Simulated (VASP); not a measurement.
# FeCo3 (P4/mmm) in VASP: further runs

FeCo3 is run at these levels: PBEsol; tasks: single point.

All numbers are computed with VASP 6.6.1; they aren't measurements. Logs are shortened: lines on timing, memory, paths and dates and some standing lists are left out, and cuts for length are marked.

## 1. The cell of the first run

Symmetry: P4/mmm, No. 123, tetragonal system. Conventional cell: a = 2.537 Å, b = 2.537 Å, c = 7.259 Å, α = 90.00°, β = 90.00°, γ = 90.00°. Fe (site symmetry 4/mmm) has 4 Fe at 2.54 Å and 8 Co at 2.60 Å within 3.3 Å. Co (site symmetry 4mm) has 8 Co at 2.50 to 2.54 Å and 4 Fe at 2.60 Å within 3.3 Å. Co (site symmetry 4/mmm) has 12 Co at 2.50 to 2.54 Å within 3.3 Å.

## 2. Single point, PBEsol, collinear spin, ferromagnetic start (11.68 Å³/atom)

The input, INCAR:

```
PREC = Accurate ; ENCUT = 520
EDIFF = 1E-6 ; ISMEAR = 0
SIGMA = 0.1 ; LREAL = False
LASPH = True ; NELM = 150
ALGO = Normal ; ISIF = 2
LWAVE = False ; LCHARG = False
ISPIN = 2 ; MAGMOM = 2.67 1.82 1.88 1.82
LORBIT = 11 ; LMAXMIX = 4
GGA = PS ; NBANDS = 30
```

The input, KPOINTS:

```
regular mesh
0
Gamma
  16 16 6
```

The input, POSCAR:

```
FeCo3
1.0
    2.5373173314      0.0000000000      0.0000000000
    0.0000000000      2.5373173314      0.0000000000
    0.0000000000      0.0000000000      7.2586755831
Fe Co
1 3
Direct
    0.0000000000      0.0000000000      0.0000000000
    0.5000000000      0.5000000000      0.7406185702
    0.0000000000      0.0000000000      0.5000000000
    0.5000000000      0.5000000000      0.2593814298
```

Potentials or basis: VASP PAW PBE potentials, release 64 (Fe, Co).

Command:

```
$ cat potpaw_PBE.64/Fe/POTCAR potpaw_PBE.64/Co/POTCAR > POTCAR
$ mpirun -np 1 vasp_std > vasp.out
```

OUTCAR:

```text
PREC = Accurate
   ENCUT = 520
   EDIFF = 1E-6
   ISMEAR = 0
   LREAL = False
   LASPH = True
   NELM = 150
   ISIF = 2
   ISPIN = 2
   LORBIT = 11
   GGA = PS

 ion  position               nearest neighbor table
   1  0.000  0.000  0.000-   2 2.60   4 2.60   2 2.60   4 2.60   2 2.60   4 2.60   2 2.60   4 2.60

   2  0.500  0.500  0.741-   3 2.50   3 2.50   3 2.50   3 2.50   1 2.60   1 2.60   1 2.60   1 2.60

   3  0.000  0.000  0.500-   2 2.50   4 2.50   2 2.50   4 2.50   2 2.50   4 2.50   2 2.50   4 2.50

   4  0.500  0.500  0.259-   3 2.50   3 2.50   3 2.50   3 2.50   1 2.60   1 2.60   1 2.60   1 2.60

  LATTYP: Found a simple tetragonal cell.
 ALAT       =     2.5373173314
 C/A-ratio  =     2.8607677460

  Lattice vectors:

 A1 = (   2.5373173314,   0.0000000000,   0.0000000000)
 A2 = (   0.0000000000,   2.5373173314,   0.0000000000)
 A3 = (   0.0000000000,   0.0000000000,   7.2586755831)

Analysis of symmetry for initial positions (statically):
=====================================================================
 Subroutine PRICEL returns:
 Original cell was already a primitive cell.

 Routine SETGRP: Setting up the symmetry group for a
 simple tetragonal supercell.

 Subroutine GETGRP returns: Found 16 space group operations
 (whereof 16 operations were pure point group operations)
 out of a pool of 16 trial point group operations.

The static configuration has the point symmetry D_4h.

Analysis of symmetry for dynamics (positions and initial velocities):
=====================================================================
 Subroutine PRICEL returns:
 Original cell was already a primitive cell.

 Routine SETGRP: Setting up the symmetry group for a
 simple tetragonal supercell.

 Subroutine GETGRP returns: Found 16 space group operations
 (whereof 16 operations were pure point group operations)
 out of a pool of 16 trial point group operations.

The dynamic configuration has the point symmetry D_4h.

Analysis of structural, dynamic, and magnetic symmetry:
=====================================================================
 Subroutine PRICEL returns:
 Original cell was already a primitive cell.

 Routine SETGRP: Setting up the symmetry group for a
 simple tetragonal supercell.

 Subroutine GETGRP returns: Found 16 space group operations
 (whereof 16 operations were pure point group operations)
 out of a pool of 16 trial point group operations.

The overall configuration has the point symmetry D_4h.

[... 128 lines left out ...]
   LHFCALC =     F    Hartree Fock is set to
   AEXX    =    0.0000 exact exchange contribution
   IVDW    =     0    specifies the selected vdW correction
   LEPSILON=     F    determine dielectric tensor
   LRPA    =     F    only Hartree local field effects (RPA)
 spin polarized calculation
 Gauss-broadening in eV      SIGMA  =   0.10
  energy-cutoff  :      520.00
  volume of cell :       46.73
 maximum number of plane-waves:      1284
 NGX is ok and might be reduce to    20

 number of electron      34.9999994 magnetization       7.5665708

 Free energy of the ion-electron system (eV)
  ---------------------------------------------------
  ext. energy  EPLUGINS =         0.00000000
  ---------------------------------------------------
  free energy    TOTEN  =       -31.73795838 eV

  energy without entropy =      -31.71564085  energy(sigma->0) =      -31.72679962

 E-fermi :   8.2619     XC(G=0): -13.1348

 val. band max:        8.2611905287   @ k =   0.3125   0.0000   0.5000
 cond. band min:       8.2623883759   @ k =   0.3750   0.3125   0.0000
 fundamental gap:      0.0011978471
 Fermi energy:         8.2619420815

 spin component 1

 k-point     1 :       0.0000    0.0000    0.0000
  band No.  band energies     occupation
      1      -0.3774      1.00000
      2       2.3037      1.00000
      3       2.3093      1.00000
      4       3.2745      1.00000
      5       3.8891      1.00000
      6       4.7277      1.00000
[... 757 lines left out ...]
     28      19.6485      0.00000
     29      20.5860      0.00000

 [... further k-points ...]

 spin component 2

 k-point     1 :       0.0000    0.0000    0.0000
  band No.  band energies     occupation
      1      -0.2599      1.00000
      2       2.5028      1.00000
      3       2.6310      1.00000
      4       4.6062      1.00000
      5       5.2585      1.00000
      6       6.1838      1.00000
[... 757 lines left out ...]
     28      20.3046      0.00000
     29      21.0723      0.00000

 [... further k-points ...]

 [bands above 29 left out]

------------------------ aborting loop because EDIFF is reached ----------------------------------------

  FORCE on cell =-STRESS in cart. coord.  units (eV):
  Direction    XX          YY          ZZ          XY          YZ          ZX
  --------------------------------------------------------------------------------------
  -------------------------------------------------------------------------------------
  Total       -5.1364254     -5.1364254     -5.1298065      0.0000000      0.0000000     -0.0000000
  in kB     -176.1021313   -176.1021313   -175.8751999      0.0000000      0.0000000     -0.0000000
  external PRESSURE =    -176.0264875 kB  Pullay stress =       0.0000000 kB

 VOLUME and BASIS-vectors are now :
 -----------------------------------------------------------------------------
  energy-cutoff  :      520.00
  volume of cell :       46.73
      direct lattice vectors                 reciprocal lattice vectors
     2.537317331  0.000000000  0.000000000     0.394117042  0.000000000  0.000000000
     0.000000000  2.537317331  0.000000000     0.000000000  0.394117042  0.000000000
     0.000000000  0.000000000  7.258675583     0.000000000  0.000000000  0.137766179

 POSITION                                       TOTAL-FORCE (eV/Angst)
 -----------------------------------------------------------------------------------
      0.00000      0.00000      0.00000        -0.000000      0.000000      0.000000
      1.26866      1.26866      5.37591        -0.000000      0.000000     -0.010045
      0.00000      0.00000      3.62934        -0.000000      0.000000      0.000000
      1.26866      1.26866      1.88277         0.000000      0.000000      0.010045
 -----------------------------------------------------------------------------------
    total drift:                               -0.000000      0.000000      0.000000

  FREE ENERGIE OF THE ION-ELECTRON SYSTEM (eV)
  ---------------------------------------------------
  free  energy   TOTEN  =       -31.7379583821 eV

  energy  without entropy=      -31.7156408501  energy(sigma->0) =      -31.72679962

 total charge

# of ion       s       p       d       tot
------------------------------------------
    1        0.457   0.471   6.160   7.087
    2        0.468   0.479   7.221   8.168
    3        0.477   0.497   7.225   8.200
    4        0.468   0.479   7.221   8.168
--------------------------------------------------
tot          1.871   1.925  27.827  31.622

 magnetization (x)

# of ion       s       p       d       tot
------------------------------------------
    1       -0.007  -0.038   2.670   2.625
    2       -0.018  -0.050   1.727   1.659
    3       -0.014  -0.047   1.747   1.686
    4       -0.018  -0.050   1.727   1.659
--------------------------------------------------
tot         -0.056  -0.184   7.870   7.629
```

OSZICAR:

```text
N       E                     dE             d eps       ncg     rms          rms(c)
DAV:   1     0.226712807188E+03    0.22671E+03   -0.15261E+04 22496   0.153E+03
DAV:   2    -0.229589435746E+02   -0.24967E+03   -0.23214E+03 21624   0.299E+02
DAV:   3    -0.365096312161E+02   -0.13551E+02   -0.12694E+02 23904   0.957E+01
DAV:   4    -0.367086187703E+02   -0.19899E+00   -0.19874E+00 24740   0.120E+01
DAV:   5    -0.367168667815E+02   -0.82480E-02   -0.82474E-02 32756   0.183E+00    0.215E+01
DAV:   6    -0.326858873279E+02    0.40310E+01   -0.32768E+01 23802   0.820E+01    0.129E+01
DAV:   7    -0.318046319927E+02    0.88126E+00   -0.46282E+00 24488   0.310E+01    0.610E+00
DAV:   8    -0.322775365520E+02   -0.47290E+00   -0.23291E+00 27996   0.272E+01    0.103E+01
DAV:   9    -0.317945552408E+02    0.48298E+00   -0.31240E+00 27976   0.218E+01    0.329E+00
DAV:  10    -0.318239881825E+02   -0.29433E-01   -0.36482E-01 28528   0.111E+01    0.482E+00
DAV:  11    -0.317384144690E+02    0.85574E-01   -0.22373E-01 26050   0.929E+00    0.674E-01
DAV:  12    -0.317381965838E+02    0.21789E-03   -0.11566E-02 28644   0.983E-01    0.336E-01
DAV:  13    -0.317379518827E+02    0.24470E-03   -0.14085E-03 30500   0.729E-01    0.110E-01
DAV:  14    -0.317379680531E+02   -0.16170E-04   -0.39912E-04 31688   0.267E-01    0.738E-02
DAV:  15    -0.317379592467E+02    0.88064E-05   -0.57555E-05 27332   0.145E-01    0.326E-02
DAV:  16    -0.317379578258E+02    0.14209E-05   -0.10420E-05 24956   0.520E-02    0.105E-02
DAV:  17    -0.317379583821E+02   -0.55635E-06   -0.13222E-06 13188   0.163E-02
   1 F= -.31737958E+02 E0= -.31726800E+02  d E =-.223175E-01  mag=     7.5673
```

It took 9.9 min on 1 thread of Intel Xeon (Emerald Rapids), shared host; peak memory 0.45 GiB.

What came out:

```
Free energy                                           : -31.7380 eV
Pressure                                              : -17.6 GPa
Largest force                                         : 0.010 eV/Å
Net moment                                            : 7.57 μB per cell
Site moments                                          : Fe +2.62; Co +1.66, +1.69 (each value once) μB
Valence electrons inside the program's atomic spheres : Fe 7.09; Co 8.17, 8.20 (each value once)
```

Forces in eV/Å, atoms in the order of the input:
```
Fe   0.000  0.000  0.000
Co   0.000  0.000 -0.010
Co   0.000  0.000  0.000
Co   0.000  0.000  0.010
```

Caveat: the cell stands under tension; the PAW data sets were made with another functional, which shifts forces and pressure a little.

(Part 1 of 2 ends here.)
